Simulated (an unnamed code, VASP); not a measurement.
# One calculation of Au, two programs

```xyz
8
Lattice="-3.3145 3.3145 -3.3145 3.3145 -3.3145 -3.3145 -3.3145 -3.3145 3.3145" Properties=species:S:1:pos:R:3 pbc="T T T"
Au   -1.5793   -1.5793   -1.7352
Au    0.0000    0.0000   -3.3145
Au    0.0000   -3.3145    0.0000
Au    1.6573   -1.6573   -1.6573
Au   -3.3145    0.0000    0.0000
Au   -1.6573    1.6573   -1.6573
Au   -1.6573   -1.6573    1.6573
Au    0.0000    0.0000    0.0000
```

Alike in both runs: task single point; functional PBEsol; k mesh 10 × 10 × 10; occupations gaussian, width 0.15 eV; no spin polarisation.

```csv
,VASP,unnamed code
version,VASP 6.6.1,unnamed code
potentials or method,"VASP PAW PBE potentials, release 64 (Au)","scalar-relativistic, plane waves, PAW"
plane-wave cutoff (eV),520,420
valence electrons in the cell,88,152
```

The unnamed code gave:

* gap on the k mesh at the Fermi level (eV): none
* pressure (GPa): -9.1
* traceless stress, the component that is largest in VASP (GPa): 0.15
* rms of the force components (eV/Å): 0.203

Which values does VASP return?

gap on the k mesh at the Fermi level (eV): none; pressure (GPa): -9.3; traceless stress, the component that is largest in VASP (GPa): 0.15; rms of the force components (eV/Å): 0.202.

VASP's potentials were made for PBE, not for PBEsol. Atom by atom the forces differ by 0.002 eV/Å (rms over components). A gap of «none» marks a metal or a gap that the smearing closes. With one functional, cell and mesh, what is left measures potentials, basis and numerics. VASP's potentials hold 88 valence electrons a cell and the unnamed code's 152, so a difference there can come from the potentials and not from the codes.

Neither program's run includes spin-orbit coupling.

How long it took:

|  | VASP | unnamed code |
| --- | --- | --- |
| wall time | not given | 92 s |
| run on | 1 core | 2 threads |
| processor | Intel Xeon 6975P-C (Granite Rapids) | Arm Neoverse V1 |
| launch command | `mpirun -np 1 vasp_std > vasp.out` | `dft run input.yaml --threads 2 --pin off --max-ram 5120MiB --backend cpu --events-out ev --progress --plain --runs-dir out` |

Each run was timed once on a host shared with other jobs, which can slow it. A run may also have computed things that aren't shown. The unnamed code was a development build. These times show the scale of the cost.
